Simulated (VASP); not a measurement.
Write the native input for VASP 6.6.1 that does the following.

```yaml
Task: single point
Functional: PBE
Potentials_or_basis: VASP PAW PBE potentials, release 64 (H, Mo_sv)
Cutoff: 520 eV
k_mesh: 4 × 4 × 2
Occupations: gaussian, width 0.1 eV
Spin: no spin polarisation
Dipole_correction: no
Further_INCAR_settings: ALGO = Normal; EDIFF = 1e-06; NBANDS = 19
```

The structure of MoH6 lies in POSCAR:

```
MoH6
1.0
    3.4539464048      0.0000000000      0.0000000000
    0.0000000000      3.4539464048      0.0000000000
    0.0000000000      0.0000000000      4.4347583884
H Mo
6 1
Direct
    0.5000000000      0.0000000000      0.0000000000
    0.5000000000      0.0000000000      0.5000000000
    0.0000000000      0.5000000000      0.0000000000
    0.0000000000      0.5000000000      0.5000000000
    0.0000000000      0.0000000000      0.3973212759
    0.0000000000      0.0000000000      0.6026787241
    0.0000000000      0.0000000000      0.0000000000
```

This cell differs from its parent crystal: atoms taken out.

These files were run (other wordings do the same):

INCAR

```
PREC     = Accurate       # precision mode
ENCUT    = 520            # plane-wave cutoff, eV
EDIFF    = 1E-6           # SCF threshold, eV
ISMEAR   = 0              # smearing method
SIGMA    = 0.1            # smearing width, eV
LREAL    = F              # projectors in reciprocal space
LASPH    = T              # aspherical terms in the spheres
NELM     = 60             # most SCF steps
ALGO     = Normal         # electronic algorithm
ISIF     = 2              # what is computed and relaxed
LWAVE    = F              # write WAVECAR
LCHARG   = F              # write CHGCAR
GGA      = PE             # functional
NBANDS   = 19             # bands
```

KPOINTS

```
Automatic mesh
0
Gamma
  4 4 2
```

Potentials or basis: VASP PAW PBE potentials, release 64 (H, Mo_sv).

Launch:

```sh
$ cat potpaw_PBE.64/H/POTCAR potpaw_PBE.64/Mo_sv/POTCAR > POTCAR
$ mpirun -np 1 vasp_std > vasp.out
```

Results of the run:

```json
{"Pressure": "-0.3 GPa", "Largest force": "0.007 eV/Å", "Band gap on the k mesh": "zero (bands 10 and 11 overlap by 2.63 eV)"}
```

Caveat: the k points lie up to 0.71 Å⁻¹ apart, too coarse for converged energies and pressures of a metal; the cell differs from its parent crystal (atoms taken out).

Wall time 11 s on 1 thread of Intel(R) Xeon(R) Platinum 8488C (Sapphire Rapids), with other jobs on the host, peak memory 0.17 GiB.
